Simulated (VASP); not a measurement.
Crystal: Si2P.

```
CELL_PARAMETERS angstrom
3.75000 0.00000 0.00000
-1.87500 3.24760 0.00000
0.00000 0.00000 9.20000
ATOMIC_POSITIONS crystal
Si 0.33333 0.66667 0.30200
Si 0.66667 0.33333 0.69800
Si 0.33333 0.66667 0.04700
Si 0.66667 0.33333 0.95300
P 0.66667 0.33333 0.38000
P 0.33333 0.66667 0.62000
```

- Program: VASP 6.6.1
- Task: relaxation of cell and atoms
- Functional: PBE
- Potentials or basis: VASP PAW PBE potentials, release 64 (Si, P)
- Cutoff: 500 eV
- k mesh: 5 × 5 × 2
- Occupations: gaussian, width 0.2 eV
- Spin: no spin polarisation

At the start: pressure 3.7 GPa; volume 18.67 Å³/atom.

Where does the relaxation end?

Over 25 steps the energy falls by 130.4 meV/atom and the volume is 21.03 Å³/atom (+12.6 %); space group P-3m1 (No. 164, to 0.1 Å) before and after.

The path:
```tsv
step	energy change (eV)	largest force (eV/Å)	pressure (GPa)	volume (Å³)
1	0.0000	0.6330	3.68	112.04
2	-0.1521	0.9125	-1.55	119.12
3	-0.1541	0.9316	-2.13	120.07
4	-0.3211	0.8263	-1.88	120.08
5	-0.0939	2.2934	-1.72	119.51
6	-0.4143	0.9183	-1.90	120.02
7	-0.4214	1.1117	-1.91	119.97
8	-0.5388	0.8672	1.97	115.26
9	-0.5389	0.8535	2.19	115.02
10	-0.6497	0.4716	0.96	117.72
11	-0.6621	0.7859	0.48	118.98
12	-0.7057	0.5847	-0.32	121.79
13	-0.7058	0.5601	-0.29	121.66
14	-0.7357	0.2515	-0.25	122.32
15	-0.7404	0.2911	-0.21	122.69
16	-0.7513	0.1329	0.36	122.29
17	-0.7516	0.1404	0.47	122.21
18	-0.7601	0.1195	0.42	122.73
19	-0.7646	0.1682	0.38	123.52
20	-0.7695	0.1188	-0.15	124.69
21	-0.7711	0.1164	-0.61	125.77
22	-0.7753	0.1055	-0.46	125.86
23	-0.7805	0.1163	-0.06	126.08
24	-0.7806	0.1361	0.01	126.11
25	-0.7825	0.0790	0.13	126.18
```

Final structure:
```xyz
6
Lattice="3.6546 0.0000 0.0000 -1.8273 3.1650 0.0000 0.0000 0.0000 10.9091" Properties=species:S:1:pos:R:3 pbc="T T T"
Si    0.0000    2.1100    2.8004
Si    1.8273    1.0550    8.1086
Si    0.0000    2.1100    0.4360
Si    1.8273    1.0550   10.4731
P     1.8273    1.0550    3.7707
P     0.0000    2.1100    7.1383
```

Caveat: a cell axis changed by over 15 % at a fixed basis, so the end point is rough; this functional lacks dispersion, which binds layers or chains, so the pressure and a relaxed spacing across them are unreliable; the relaxation stopped at a loose force limit of 0.08 eV/Å, so its end isn't a converged minimum.

Timing: the PBE cell relaxation behind this (6 atoms in its input) took 6.7 min of wall time on one MPI rank of Intel Xeon 8481C. The command was `mpirun -np 1 vasp_std > vasp.out`. The host was shared with other jobs.
